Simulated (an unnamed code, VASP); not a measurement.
# One calculation of Fe, two programs

```
Fe
1.0
     4.51476    0.00000    0.00000
     0.00000    4.51476    0.00000
     0.00000    0.00000    4.51476
Fe
8
Direct
  0.00000 0.00000 0.00000
  0.50000 0.50000 0.50000
  0.25000 0.00000 0.50000
  0.75000 0.00000 0.50000
  0.50000 0.25000 0.00000
  0.50000 0.75000 0.00000
  0.00000 0.50000 0.25000
  0.00000 0.50000 0.75000
```

Alike in both runs: task single point; functional PBE; k mesh 8 × 8 × 8; occupations fermi-dirac, width 0.05 eV; collinear spin.

```csv
,VASP,unnamed code
version,VASP 6.6.1,unnamed code
potentials or method,"VASP PAW PBE potentials, release 64 (Fe)","plane waves (420 eV) with PAW, scalar-relativistic"
plane-wave cutoff (eV),600,420
valence electrons in the cell,64,128
```

```csv
,VASP,unnamed code,unnamed code less VASP
net moment per atom (μB),2.18,2.15,-0.029
size of the moment on the site where the two differ most (μB),2.12,2.13,+0.007
```

Site moments also hang on the region over which each program counts them. VASP's potentials hold 64 valence electrons a cell and the unnamed code's 128, so a difference there can come from the potentials and not from the codes.
